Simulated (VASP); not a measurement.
Input of a VASP 6.6.1 run:

File INCAR:

```
PREC     = Accurate       # precision mode
ENCUT    = 520            # plane-wave cutoff, eV
EDIFF    = 1E-8           # SCF threshold, eV
ISMEAR   = -1             # smearing method
SIGMA    = 0.01           # smearing width, eV
LREAL    = Auto         
LASPH    = True           # aspherical terms in the spheres
NELM     = 80             # most SCF steps
ALGO     = Normal         # electronic algorithm
ISIF     = 2              # what is computed and relaxed
LWAVE    = False          # write WAVECAR
LCHARG   = False          # write CHGCAR
GGA      = PE             # functional
LEFG     = True         
NBANDS   = 275            # bands
LUSENCCL = False
```

The input KPOINTS:

```
Automatic mesh
0
Gamma
  2 2 2
```

Contents of POSCAR:

```
SrZn26Se27
1.0
    0.0000000000      8.5014000000      8.5014000000
    8.5014000000      0.0000000000      8.5014000000
    8.5014000000      8.5014000000      0.0000000000
Sr Zn Se
1 26 27
Direct
    0.0000000000      0.0000000000      0.0000000000
    0.0000000000      0.0000000000      0.3333333333
    0.0000000000      0.0000000000      0.6666666667
    0.0000000000      0.3333333333      0.0000000000
    0.0000000000      0.3333333333      0.3333333333
    0.0000000000      0.3333333333      0.6666666667
    0.0000000000      0.6666666667      0.0000000000
    0.0000000000      0.6666666667      0.3333333333
    0.0000000000      0.6666666667      0.6666666667
    0.3333333333      0.0000000000      0.0000000000
    0.3333333333      0.0000000000      0.3333333333
    0.3333333333      0.0000000000      0.6666666667
    0.3333333333      0.3333333333      0.0000000000
    0.3333333333      0.3333333333      0.3333333333
    0.3333333333      0.3333333333      0.6666666667
    0.3333333333      0.6666666667      0.0000000000
    0.3333333333      0.6666666667      0.3333333333
    0.3333333333      0.6666666667      0.6666666667
    0.6666666667      0.0000000000      0.0000000000
    0.6666666667      0.0000000000      0.3333333333
    0.6666666667      0.0000000000      0.6666666667
    0.6666666667      0.3333333333      0.0000000000
    0.6666666667      0.3333333333      0.3333333333
    0.6666666667      0.3333333333      0.6666666667
    0.6666666667      0.6666666667      0.0000000000
    0.6666666667      0.6666666667      0.3333333333
    0.6666666667      0.6666666667      0.6666666667
    0.0833333333      0.0833333333      0.0833333333
    0.0833333333      0.0833333333      0.4166666667
    0.0833333333      0.0833333333      0.7500000000
    0.0833333333      0.4166666667      0.0833333333
    0.0833333333      0.4166666667      0.4166666667
    0.0833333333      0.4166666667      0.7500000000
    0.0833333333      0.7500000000      0.0833333333
    0.0833333333      0.7500000000      0.4166666667
    0.0833333333      0.7500000000      0.7500000000
    0.4166666667      0.0833333333      0.0833333333
    0.4166666667      0.0833333333      0.4166666667
    0.4166666667      0.0833333333      0.7500000000
    0.4166666667      0.4166666667      0.0833333333
    0.4166666667      0.4166666667      0.4166666667
    0.4166666667      0.4166666667      0.7500000000
    0.4166666667      0.7500000000      0.0833333333
    0.4166666667      0.7500000000      0.4166666667
    0.4166666667      0.7500000000      0.7500000000
    0.7500000000      0.0833333333      0.0833333333
    0.7500000000      0.0833333333      0.4166666667
    0.7500000000      0.0833333333      0.7500000000
    0.7500000000      0.4166666667      0.0833333333
    0.7500000000      0.4166666667      0.4166666667
    0.7500000000      0.4166666667      0.7500000000
    0.7500000000      0.7500000000      0.0833333333
    0.7500000000      0.7500000000      0.4166666667
    0.7500000000      0.7500000000      0.7500000000
```

Potentials or basis: VASP PAW PBE potentials, release 64 (Sr_sv, Zn, Se).

Run with:

```sh
$ cat potpaw_PBE.64/Sr_sv/POTCAR potpaw_PBE.64/Zn/POTCAR potpaw_PBE.64/Se/POTCAR > POTCAR
$ mpirun -np 1 vasp_std > vasp.out
```

Question: Estimate the band gap on the k mesh.

Answer: 1.42 eV.

Question: What does it give for the largest force?

Answer: 4.692 eV/Å.

Forces on the atoms (eV/Å):
```
Sr   0.000  0.000  0.000
Zn   0.061  0.061  0.115
Zn  -0.061 -0.061  0.115
Zn   0.061  0.115  0.061
Zn  -0.013  0.013  0.013
Zn  -0.115 -0.061  0.061
Zn  -0.061  0.115 -0.061
Zn  -0.115  0.061 -0.061
Zn   0.006 -0.006 -0.006
Zn   0.115  0.061  0.061
Zn   0.013 -0.013  0.013
Zn  -0.061 -0.115  0.061
Zn   0.013  0.013 -0.013
Zn  -0.013 -0.013 -0.013
Zn   0.000  0.000  0.014
Zn  -0.061  0.061 -0.115
Zn   0.000  0.014  0.000
Zn  -0.014  0.000  0.000
Zn   0.115 -0.061 -0.061
Zn   0.061 -0.115 -0.061
Zn  -0.006  0.006 -0.006
Zn   0.061 -0.061 -0.115
Zn   0.014  0.000  0.000
Zn   0.000 -0.014  0.000
Zn  -0.006 -0.006  0.006
Zn   0.000  0.000 -0.014
Zn   0.006  0.006  0.006
Se   2.709  2.709  2.709
Se   0.000  0.000 -0.050
Se  -2.709 -2.709  2.709
Se   0.000 -0.050  0.000
Se   0.050  0.000  0.000
Se   0.000  0.000 -0.009
Se  -2.709  2.709 -2.709
Se   0.000 -0.009  0.000
Se   0.009  0.000  0.000
Se  -0.050  0.000  0.000
Se   0.000  0.050  0.000
Se   0.000  0.000 -0.009
Se   0.000  0.000  0.050
Se   0.003  0.003  0.003
Se  -0.003 -0.003  0.003
Se   0.000 -0.009  0.000
Se  -0.003  0.003 -0.003
Se   0.009  0.000  0.000
Se   2.709 -2.709 -2.709
Se  -0.009  0.000  0.000
Se   0.000  0.009  0.000
Se  -0.009  0.000  0.000
Se   0.003 -0.003 -0.003
Se   0.000  0.009  0.000
Se   0.000  0.000  0.009
Se   0.000  0.000  0.009
Se   0.000  0.000  0.000
```

Caveat: without QUAD_EFG the Cq values of the log hold for a quadrupole moment of 1 mb, not for the nuclei.

Cost: the VASP run behind this (54 atoms in its input) took 3.1 min of wall time on one NVIDIA H100 GPU, with one MPI rank of Intel Xeon 8481C. The host was shared with other jobs, which can slow a run.
